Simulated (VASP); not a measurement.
# SiTe (P6/mmm) in VASP: settings compared

Aim: see how the results for SiTe move with the level of theory and the settings. Levels: PBE, r2SCAN, BLYP. Tasks: single point, relaxation of cell and atoms.

Everything below comes from runs of VASP 6.6.1. Logs are shortened: lines on timing, memory, paths and dates and some standing lists are left out, and cuts for length are marked.

### 1 The cell of the first run

Symmetry: P6/mmm, No. 191, hexagonal system. The conventional cell has a = 3.689 Å, b = 3.689 Å, c = 4.943 Å, α = 90.00°, β = 90.00°, γ = 120.00°. Si (site symmetry 6/mmm) has 2 Te at 2.47 Å within 3.3 Å. Te (site symmetry 6/mmm) has 2 Si at 2.47 Å within 3.3 Å.

### 2 Single point, PBE (29.13 Å³/atom)

Input file INCAR:

```
SYSTEM = SiTe
PREC     = Accurate       ! precision mode
ENCUT    = 500            ! plane-wave cutoff, eV
EDIFF    = 1E-6           ! SCF threshold, eV
ISMEAR   = -1             ! smearing method
SIGMA    = 0.05           ! smearing width, eV
LREAL    = .FALSE.        ! projectors in reciprocal space
LASPH    = .TRUE.         ! aspherical terms in the spheres
NELM     = 120            ! most SCF steps
ALGO     = Normal         ! electronic algorithm
ISIF     = 2              ! what is computed and relaxed
LWAVE    = .FALSE.        ! write WAVECAR
LCHARG   = .FALSE.        ! write CHGCAR
GGA      = PE             ! functional
NBANDS   = 12             ! bands
GGA_COMPAT= .FALSE.
```

Input file KPOINTS:

```
regular mesh
0
G
  8 8 6
  0 0 0
```

Input file POSCAR:

```
SiTe
1.0
    3.6894067001      0.0000000000      0.0000000000
   -1.8447033501      3.1951199270      0.0000000000
    0.0000000000      0.0000000000      4.9429730801
Si Te
1 1
Direct
    0.0000000000      0.0000000000      0.5000000000
    0.0000000000      0.0000000000      0.0000000000
```

Potentials or basis: VASP PAW PBE potentials, release 64 (Si, Te).

Run with:

```bash
> cat potpaw_PBE.64/Si/POTCAR potpaw_PBE.64/Te/POTCAR > POTCAR
> mpirun -np 1 vasp_std > vasp.out
```

OUTCAR:

```text
SYSTEM = SiTe
   PREC = Accurate
   ENCUT = 500
   EDIFF = 1E-6
   ISMEAR = -1
   LREAL = .FALSE.
   LASPH = .TRUE.
   NELM = 120
   ISIF = 2
   GGA = PE

 ion  position               nearest neighbor table
   1  0.000  0.000  0.500-   2 2.47   2 2.47
   2  0.000  0.000  0.000-   1 2.47   1 2.47

  LATTYP: Found a hexagonal cell.
 ALAT       =     3.6894067001
 C/A-ratio  =     1.3397745171

  Lattice vectors:

 A1 = (   3.6894067001,   0.0000000000,   0.0000000000)
 A2 = (  -1.8447033501,   3.1951199270,   0.0000000000)
 A3 = (   0.0000000000,   0.0000000000,   4.9429730801)

Analysis of symmetry for initial positions (statically):
=====================================================================
 Subroutine PRICEL returns:
 Original cell was already a primitive cell.

 Routine SETGRP: Setting up the symmetry group for a
 hexagonal supercell.

 Subroutine GETGRP returns: Found 24 space group operations
 (whereof 24 operations were pure point group operations)
 out of a pool of 24 trial point group operations.

The static configuration has the point symmetry D_6h.

Analysis of symmetry for dynamics (positions and initial velocities):
=====================================================================
 Subroutine PRICEL returns:
 Original cell was already a primitive cell.

 Routine SETGRP: Setting up the symmetry group for a
 hexagonal supercell.

 Subroutine GETGRP returns: Found 24 space group operations
 (whereof 24 operations were pure point group operations)
 out of a pool of 24 trial point group operations.

The dynamic configuration has the point symmetry D_6h.

 Subroutine INISYM returns: Found 24 space group operations
 (whereof 24 operations are pure point group operations),
 and found     1 'primitive' translations

----------------------------------------------------------------------------------------

                                     Primitive cell

  volume of cell :      58.2682

  direct lattice vectors                    reciprocal lattice vectors
     3.689406700  0.000000000  0.000000000     0.271046290  0.156488649  0.000000000
    -1.844703350  3.195119927  0.000000000     0.000000000  0.312977298  0.000000000
     0.000000000  0.000000000  4.942973080     0.000000000  0.000000000  0.202307394

  length of vectors
     3.689406700  3.689406700  4.942973080     0.312977298  0.312977298  0.202307394

  position of ions in fractional coordinates (direct lattice)
     0.000000000  0.000000000  0.500000000
     0.000000000  0.000000000  0.000000000

  ion indices of the primitive-cell ions
   primitive index   ion index
                 1           1
                 2           2

----------------------------------------------------------------------------------------

 KPOINTS: regular mesh

Automatic generation of k-mesh.
 Grid dimensions read from file:
 generate k-points for:    8    8    6

 Generating k-lattice:

  Cartesian coordinates                     Fractional coordinates (reciprocal lattice)
     0.033880786  0.019561081  0.000000000     0.125000000  0.000000000  0.000000000
     0.000000000  0.039122162  0.000000000     0.000000000  0.125000000  0.000000000
     0.000000000  0.000000000  0.033717899     0.000000000  0.000000000  0.166666667

  Length of vectors
     0.039122162  0.039122162  0.033717899

  Shift w.r.t. Gamma in fractional coordinates (k-lattice)
     0.000000000  0.000000000  0.000000000

 Subroutine IBZKPT returns following result:
 ===========================================

 Found     40 irreducible k-points:

 Following reciprocal coordinates:
            Coordinates               Weight
  0.000000  0.000000  0.000000      1.000000
  0.125000  0.000000  0.000000      6.000000
  0.250000  0.000000  0.000000      6.000000
  0.375000 -0.000000  0.000000      6.000000
  0.500000  0.000000  0.000000      3.000000
  0.125000  0.125000  0.000000      6.000000
[... 16 lines left out ...]
  0.250000  0.000000  0.333333     12.000000
  0.375000 -0.000000  0.333333     12.000000
 [... further k-points ...]
[... 42 lines left out ...]
  ---------------------------------------------------
  free energy    TOTEN  =        -6.44647059 eV

  energy without entropy =       -6.42753869  energy(sigma->0) =       -6.43700464

 E-fermi :   5.0146     XC(G=0):  -9.0426

 val. band max:        5.0119858373   @ k =   0.3750  -0.0000   0.3333
 cond. band min:       5.0147488770   @ k =   0.2500   0.0000   0.3333
 fundamental gap:      0.0027630397
 Fermi energy:         5.0146335144

 k-point     1 :       0.0000    0.0000    0.0000
  band No.  band energies     occupation
      1      -7.8692      2.00000
      2      -0.8298      2.00000
      3      -0.7433      2.00000
      4       5.2523      0.01709
      5       5.2523      0.01709
      6       9.5961      0.00000
      7       9.8356      0.00000
      8       9.8356      0.00000
      9      12.6482      0.00000
     10      12.6482      0.00000
     11      14.1974      0.00000
     12      14.2006      0.00000

 k-point     2 :       0.1250    0.0000    0.0000
  band No.  band energies     occupation
      1      -7.7286      2.00000
      2      -0.6630      2.00000
      3      -0.6318      2.00000
      4       4.1231      2.00000
      5       5.0110      1.03644
      6       8.9944      0.00000
      7       9.6152      0.00000
      8      10.4737      0.00000
      9      12.0362      0.00000
     10      12.2369      0.00000
     11      13.2904      0.00000
     12      13.9170      0.00000

 k-point     3 :       0.2500    0.0000    0.0000
  band No.  band energies     occupation
      1      -7.3488      2.00000
      2      -0.3404      2.00000
      3      -0.1951      2.00000
      4       2.2655      2.00000
      5       4.5169      1.99990
      6       7.3335      0.00000
      7       9.1645      0.00000
      8       9.9523      0.00000
      9      10.4081      0.00000
     10      13.3847      0.00000
     11      13.7239      0.00000
     12      14.9691      0.00000
[... 286 lines left out ...]
 k-point    23 :       0.2500    0.0000    0.3333
  band No.  band energies     occupation
      1      -6.9612      2.00000
      2      -3.3128      2.00000
      3       2.7667      2.00000
      4       4.1343      2.00000
      5       5.0147      0.99885
      6       5.6452      0.00001
      7       7.5785      0.00000
      8       9.7861      0.00000
      9      11.1665      0.00000
     10      12.5061      0.00000
     11      13.6092      0.00000
     12      14.9150      0.00000

 k-point    24 :       0.3750   -0.0000    0.3333
  band No.  band energies     occupation
      1      -6.5060      2.00000
      2      -2.8307      2.00000
      3       1.2801      2.00000
      4       3.7417      2.00000
      5       4.6019      1.99948
      6       5.0120      1.02647
      7       7.1897      0.00000
      8       9.5648      0.00000
      9      11.1295      0.00000
     10      11.8479      0.00000
     11      12.3960      0.00000
     12      15.7506      0.00000

 [... further k-points ...]

------------------------ aborting loop because EDIFF is reached ----------------------------------------

  FORCE on cell =-STRESS in cart. coord.  units (eV):
  Direction    XX          YY          ZZ          XY          YZ          ZX
  --------------------------------------------------------------------------------------
  -------------------------------------------------------------------------------------
  Total       -0.8506776     -0.8506776      3.3278813      0.0000000      0.0000000      0.0000000
  in kB      -23.3907218    -23.3907218     91.5053471      0.0000000      0.0000000      0.0000000
  external PRESSURE =      14.9079678 kB  Pullay stress =       0.0000000 kB

 VOLUME and BASIS-vectors are now :
 -----------------------------------------------------------------------------
  energy-cutoff  :      500.00
  volume of cell :       58.27
      direct lattice vectors                 reciprocal lattice vectors
     3.689406700  0.000000000  0.000000000     0.271046290  0.156488649  0.000000000
    -1.844703350  3.195119927  0.000000000     0.000000000  0.312977298  0.000000000
     0.000000000  0.000000000  4.942973080     0.000000000  0.000000000  0.202307394

 POSITION                                       TOTAL-FORCE (eV/Angst)
 -----------------------------------------------------------------------------------
      0.00000      0.00000      2.47149        -0.000000      0.000000      0.000000
      0.00000      0.00000      0.00000         0.000000      0.000000      0.000000
 -----------------------------------------------------------------------------------
    total drift:                                0.000000     -0.000000     -0.000000

  FREE ENERGIE OF THE ION-ELECTRON SYSTEM (eV)
  ---------------------------------------------------
  free  energy   TOTEN  =        -6.4464705925 eV

  energy  without entropy=       -6.4275386880  energy(sigma->0) =       -6.43700464
```

Wall time 18 s (1 thread of Intel Xeon (Emerald Rapids), shared host); peak memory 0.18 GiB.

What came out:

```
Free energy            : -6.4465 eV
Pressure               : 1.5 GPa
Band gap on the k mesh : zero (bands 5 and 6 overlap by 1.77 eV)
```

Stress tensor (GPa, compression positive):
```
-2.34  0.00  0.00
 0.00 -2.34  0.00
 0.00  0.00  9.15
```

Levels at points of the mesh, in eV from the Fermi level:
| k point | band 1 | band 2 | band 3 | band 4 | band 5 | band 6 | band 7 | band 8 | band 9 | band 10 |
| --- | --- | --- | --- | --- | --- | --- | --- | --- | --- | --- |
| (0.00, 0.00, 0.00) | -12.88 | -5.84 | -5.76 | 0.24 | 0.24 | 4.58 | 4.82 | 4.82 | 7.63 | 7.63 |
| (0.50, 0.00, 0.00) | -11.68 | -4.87 | -4.84 | -4.21 | -1.06 | 0.12 | 3.60 | 3.64 | 3.98 | 7.80 |
| (0.00, 0.00, 0.50) | -12.31 | -9.38 | 1.01 | 1.01 | 1.09 | 1.91 | 2.77 | 2.77 | 6.61 | 6.76 |
| (0.50, 0.00, 0.50) | -11.12 | -8.11 | -4.02 | -2.31 | -0.30 | 1.51 | 2.47 | 3.04 | 5.63 | 5.73 |

Caveat: the stress differs along the axes, from -2 to 9 GPa; spin-orbit coupling is left out, which moves the levels of the heavy elements; this functional lacks dispersion, which binds layers or chains, so the pressure and a relaxed spacing across them are unreliable.

### 3 Single point, r2SCAN

This run uses another cell than the first one, of 29.73 Å³/atom.

Input file POSCAR:

```
SiTe
1.0
    3.7143358800      0.0000000000      0.0000000000
   -1.8571679400      3.2167092300      0.0000000000
    0.0000000000      0.0000000000      4.9763725600
Si Te
1 1
Direct
    0.0000000000      0.0000000000      0.5000000000
    0.0000000000      0.0000000000      0.0000000000
```

Input file INCAR.step1:

```
SYSTEM = SiTe
ALGO = Normal
EDIFF = 1E-5
ENCUT = 550
GGA = PE
GGA_COMPAT = .False.
ISMEAR = -1
LASPH = .True.
LCHARG = .False.
LREAL = .False.
LWAVE = .True.
NBANDS = 12
NELM = 120
PREC = Accurate
SIGMA = 0.05
```

Input file INCAR.step2:

```
SYSTEM = SiTe
ALGO = Normal
EDIFF = 1E-6
ENCUT = 550
GGA_COMPAT = .False.
ISIF = 2
ISMEAR = -1
ISTART = 1
LASPH = .True.
LCHARG = .False.
LMIXTAU = .True.
LREAL = .False.
LWAVE = .False.
METAGGA = R2SCAN
NBANDS = 12
NELM = 120
PREC = Accurate
SIGMA = 0.05
```

Input file KPOINTS:

```
k-points
0
Gamma
  8 8 6
  0 0 0
```

Potentials or basis: VASP PAW PBE potentials, release 64 (Si, Te).

Run with:

```bash
> cat potpaw_PBE.64/Si/POTCAR potpaw_PBE.64/Te/POTCAR > POTCAR
> cp INCAR.step1 INCAR
> mpirun -np 1 vasp_std > vasp.out
> cp INCAR.step2 INCAR
> mpirun -np 1 vasp_std > vasp.out
```

It took 2.9 min on 1 thread of Intel Xeon 8481C, shared host; peak memory 0.19 GiB.

It converged, with:

| Quantity | Value |
| --- | --- |
| Free energy | -31.8822 eV |
| Pressure | -0.1 GPa |
| Band gap on the k mesh | zero (bands 5 and 6 overlap by 1.79 eV) |

Stress tensor (GPa, compression positive):
```
-1.82  0.00  0.00
 0.00 -1.82  0.00
 0.00  0.00  3.49
```

Levels at points of the mesh, in eV from the Fermi level:
```tsv
k point	band 1	band 2	band 3	band 4	band 5	band 6	band 7	band 8	band 9	band 10
(0.00, 0.00, 0.00)	-13.32	-6.06	-5.98	0.17	0.17	5.00	5.00	5.11	8.08	8.08
(0.50, 0.00, 0.00)	-12.09	-5.11	-4.93	-4.35	-1.15	0.13	3.76	4.00	4.44	8.19
(0.00, 0.00, 0.50)	-12.70	-9.77	0.96	0.96	1.13	2.02	2.85	2.85	7.37	7.46
(0.50, 0.00, 0.50)	-11.49	-8.47	-4.07	-2.35	-0.35	1.55	2.58	3.19	6.19	6.25
```

Caveat: the stress differs along the axes, from -2 to 3 GPa; the PAW data sets were made with another functional, which shifts forces and pressure a little; spin-orbit coupling is left out, which moves the levels of the heavy elements.

### 4 Single point, BLYP

This run uses another cell than the first one, of 27.22 Å³/atom.

Input file INCAR:

```
SYSTEM = SiTe
PREC = Accurate
ENCUT = 500
EDIFF = 1E-6
ISMEAR = -1
SIGMA = 0.05
LREAL = .False.
LASPH = .True.
NELM = 120
ALGO = Normal
ISIF = 2
LWAVE = .False.
LCHARG = .True.
GGA = B5
ALDAX = 1.0
AGGAX = 1.0
AGGAC = 1.0
ALDAC = 0.0
LELF = .True.
LVHAR = .True.
NBANDS = 12
GGA_COMPAT = .False.
```

Input file KPOINTS:

```
regular mesh
0
Gamma
  8 8 6
  0 0 0
```

Input file POSCAR:

```
SiTe
1.0
    3.3107374143      0.0000000000      0.0000000000
   -1.6553687072      2.8671827060      0.0000000000
    0.0000000000      0.0000000000      5.7352983207
Si Te
1 1
Direct
    0.0000000000      0.0000000000      0.5000000000
    0.0000000000      0.0000000000      0.0000000000
```

Run with:

```bash
> cat potpaw_PBE.64/Si/POTCAR potpaw_PBE.64/Te/POTCAR > POTCAR
> mpirun -np 1 vasp_std > vasp.out
```

It took 22 s on 1 thread of Intel Xeon (Emerald Rapids), shared host; peak memory 0.17 GiB.

It converged, with:

```
Free energy            : -5.7629 eV
Pressure               : 0.2 GPa
Band gap on the k mesh : zero (bands 5 and 6 overlap by 4.33 eV)
```

Levels at points of the mesh, in eV from the Fermi level:
```
           k point  band 2  band 3  band 4  band 5  band 6  band 7  band 8  band 9
(0.00, 0.00, 0.00)   -8.03   -5.49    2.64    2.64    4.77    5.48    5.48    6.99
(0.50, 0.00, 0.00)   -5.49   -5.24   -3.46   -1.95    0.35    3.05    3.49    5.22
(0.00, 0.00, 0.50)   -9.31   -1.80   -0.47    2.91    2.91    4.82    4.82    9.09
(0.50, 0.00, 0.50)   -6.75   -5.24   -2.80    0.47    0.59    1.64    2.81    6.15
```

Caveat: the PAW data sets were made with another functional, which shifts forces and pressure a little; spin-orbit coupling is left out, which moves the levels of the heavy elements.

### 5 Relaxation of cell and atoms, BLYP

This run uses another cell than the first one, of 29.73 Å³/atom.

Input file INCAR:

```
SYSTEM = SiTe
PREC = Accurate ; ENCUT = 500
EDIFF = 1E-7 ; ISMEAR = -1
SIGMA = 0.05 ; LREAL = .False.
LASPH = .True. ; NELM = 120
ALGO = Normal ; ISIF = 3
LWAVE = .False. ; LCHARG = .False.
GGA = B5 ; ALDAX = 1.0
AGGAX = 1.0 ; AGGAC = 1.0
ALDAC = 0.0 ; IBRION = 2
NSW = 60 ; EDIFFG = -0.01
GGA_COMPAT = .False. ; NELMIN = 4
```

KPOINTS is that of step 4.

Input file POSCAR:

```
SiTe
1.0
    3.7143358800      0.0000000000      0.0000000000
   -1.8571679400      3.2167092300      0.0000000000
    0.0000000000      0.0000000000      4.9763725600
Si Te
1 1
Direct
    0.0000000000      0.0000000000      0.5000000000
    0.0000000000      0.0000000000      0.0000000000
```

Run with:

```bash
> cat potpaw_PBE.64/Si/POTCAR potpaw_PBE.64/Te/POTCAR > POTCAR
> mpirun -np 1 vasp_std > vasp.out
```

Wall time 3.9 min (1 thread of Intel Xeon 8481C, shared host); peak memory 0.19 GiB.

Results (log left out):

| Item | Value |
| --- | --- |
| Free energy | -5.7630 eV |
| Relaxed volume | 27.34 Å³/atom |
| Relaxed cell | a = 3.315 Å, b = 3.315 Å, c = 5.745 Å, α = 90.00°, β = 90.00°, γ = 120.00° |
| Space group after relaxing (to 0.1 Å) | P6/mmm (No. 191) |
| Energy gained by relaxing | 303.1 meV/atom |
| Ionic steps | 14 |
| Pressure after relaxing | 0.0 GPa |
| Band gap on the k mesh | zero (bands 5 and 6 overlap by 4.30 eV) |

The path:
```csv
step,energy change (eV),largest force (eV/Å),pressure (GPa),volume (Å³)
1,0.0000,0.0000,5.31,59.46
2,-0.2361,0.0000,-2.63,68.14
3,-0.2429,0.0000,-1.82,66.97
4,-0.2434,0.0000,-1.60,66.68
5,-0.3249,0.0000,-2.32,64.62
6,-0.5793,0.0000,-2.22,58.24
7,-0.5836,0.0000,-0.24,55.44
8,-0.5922,0.0000,-1.32,56.85
9,-0.5999,0.0000,1.05,53.32
10,-0.6032,0.0000,0.15,54.52
11,-0.6061,0.0000,0.07,54.54
12,-0.6061,0.0000,0.07,54.54
13,-0.6061,0.0000,0.07,54.54
14,-0.6061,0.0000,-0.04,54.69
```

Final structure:
```cif
data_structure
_symmetry_space_group_name_H-M 'P 1'
_symmetry_Int_Tables_number 1
_cell_length_a 3.3154
_cell_length_b 3.3154
_cell_length_c 5.7451
_cell_angle_alpha 90.000
_cell_angle_beta 90.000
_cell_angle_gamma 120.000
_cell_volume 54.69
loop_
_atom_site_label
_atom_site_type_symbol
_atom_site_fract_x
_atom_site_fract_y
_atom_site_fract_z
_atom_site_occupancy
Si1 Si 0.00000 0.00000 0.50000 1
Te1 Te 0.00000 0.00000 0.00000 1
```

Levels at points of the mesh, in eV from the Fermi level:
```csv
k point,band 3,band 4,band 5,band 6,band 7,band 8
"(0.00, 0.00, 0.00)",-5.46,2.62,2.62,4.74,5.45,5.45
"(0.50, 0.00, 0.00)",-5.25,-3.45,-1.94,0.35,3.07,3.48
"(0.00, 0.00, 0.50)",-1.80,-0.47,2.89,2.89,4.80,4.80
"(0.50, 0.00, 0.50)",-5.21,-2.78,0.46,0.59,1.63,2.80
```

Caveat: a cell axis changed by over 15 % at a fixed basis, so the end point is rough; the PAW data sets were made with another functional, which shifts forces and pressure a little; spin-orbit coupling is left out, which moves the levels of the heavy elements.

### 6 Overview

| task | level | cell | cutoff (eV) | gap on the mesh (eV) | pressure (GPa) |
| --- | --- | --- | --- | --- | --- |
| single point | PBE | a = 3.689, b = 3.689, c = 4.943 Å, angles 90.0, 90.0, 120.0°, 2 atoms | 500 | none | 1.5 |
| single point | r2SCAN | a = 3.714, b = 3.714, c = 4.976 Å, angles 90.0, 90.0, 120.0°, 2 atoms | 550 | none | -0.1 |
| single point | BLYP | a = 3.311, b = 3.311, c = 5.735 Å, angles 90.0, 90.0, 120.0°, 2 atoms | 500 | none | 0.2 |
| relaxation of cell and atoms | BLYP | relaxed from a = 3.714, b = 3.714, c = 4.976 Å, angles 90.0, 90.0, 120.0°, 2 atoms | 500 | none | 0.0 |

Alike in all rows: potentials or basis VASP PAW PBE potentials, release 64 (Si, Te); no spin polarisation; k mesh 8 × 8 × 6; smearing fermi-dirac 0.05 eV.

Caveats: spin-orbit coupling is left out, which moves the levels of the heavy elements; the PAW data sets were made with another functional, which shifts forces and pressure a little (at least some runs); the stress differs along the axes, from -2 to 9 GPa (at least some runs); this functional lacks dispersion, which binds layers or chains, so the pressure and a relaxed spacing across them are unreliable (at least some runs); the stress differs along the axes, from -2 to 3 GPa (at least some runs); a cell axis changed by over 15 % at a fixed basis, so the end point is rough (at least some runs).

Absolute energies hang on the potentials; compare differences alone.

The gap in the log of VASP goes by the Fermi energy; the results here count the filled bands.